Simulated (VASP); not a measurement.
## MgS: single point with LDA

MgS:

```
Mg S
1.0
    -0.02678    2.56406    2.56406
     2.56406   -0.02678    2.56406
     2.56406    2.56406   -0.02678
Mg S
1 1
Cartesian
  0.0000 0.0000 0.0000
  2.5507 2.5507 2.5507
```

This cell differs from its parent crystal: strained cell.

```yaml
Program: VASP 6.6.1
Task: single point
Functional: LDA
Potentials_or_basis: VASP PAW LDA potentials, release 64 (Mg, S)
Cutoff: 600 eV
k_mesh: 6 × 6 × 6
Occupations: gaussian, width 0.02 eV
Spin: no spin polarisation
```

The pressure is -1.7 GPa and the band gap on the k mesh is 2.51 eV (least direct gap 3.61 eV).

Stress tensor (GPa, compression positive):
```
-1.74  0.57  0.57
 0.57 -1.74  0.57
 0.57  0.57 -1.74
```

Levels at points of the mesh, in eV from the valence-band top:
| k point | band 1 | band 2 | band 3 | band 4 | band 5 | band 6 | band 7 | band 8 |
| --- | --- | --- | --- | --- | --- | --- | --- | --- |
| (0.00, 0.00, 0.00) | -12.90 | -0.14 | -0.14 | 0.00 | 3.61 | 7.63 | 7.63 | 7.91 |
| (0.50, 0.00, 0.00) | -11.51 | -5.17 | -0.74 | -0.66 | 4.35 | 6.65 | 6.79 | 10.06 |
| (0.50, 0.50, 0.00) | -11.09 | -4.50 | -1.94 | -1.80 | 2.51 | 4.07 | 11.95 | 12.73 |
| (0.50, 0.50, 0.50) | -11.45 | -5.10 | -0.80 | -0.80 | 4.21 | 6.55 | 6.55 | 10.00 |

Wall time 13 s on 1 thread of Intel(R) Xeon(R) Processor (Emerald Rapids) (shared host), peak memory 0.15 GiB.

Caveat: the cell differs from its parent crystal (strained cell). A k mesh can miss the band edges.
